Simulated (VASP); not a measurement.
A run of VASP 6.6.1 is set up as follows.

INCAR

```
ALGO = Normal ; EDIFF = 1E-6
ENCUT = 500 ; GGA = PS
GGA_COMPAT = False ; ISIF = 2
ISMEAR = -1 ; ISPIN = 2
LASPH = True ; LCHARG = False
LMAXMIX = 4 ; LORBIT = 11
LREAL = False ; LWAVE = False
MAGMOM = 0 0 ; NBANDS = 24
NELM = 200 ; PREC = Accurate
SIGMA = 0.05
```

KPOINTS

```
k-points
0
Gamma
  6 6 6
```

Contents of POSCAR:

```
Nb
1.0
    3.2651278340      0.0000000000      0.0000000000
    0.0000000000      3.2651278340      0.0000000000
    0.0000000000      0.0000000000      3.2651278340
Nb
2
Direct
    0.0000000000      0.0000000000      0.0000000000
    0.5000000000      0.5000000000      0.5000000000
```

Potentials or basis: VASP PAW PBE potentials, release 64 (Nb_sv).

Run with:

```console
$ cat potpaw_PBE.64/Nb_sv/POTCAR > POTCAR
$ mpirun -np 1 vasp_std > vasp.out
```

(1) Estimate the net moment.

(2) Estimate the band gap on the k mesh.

(3) What does it give for the pressure?

## Answers

(1) 0.00 μB per cell.

(2) zero (filled and empty bands overlap).

(3) -0.4 GPa.

Caveat: the PAW data sets were made with another functional, which shifts forces and pressure a little.

The PBEsol single point behind this (2 atoms in its input) needed 29 s on one MPI rank of Intel Xeon 8481C. The host was shared with other jobs, which can slow a run.
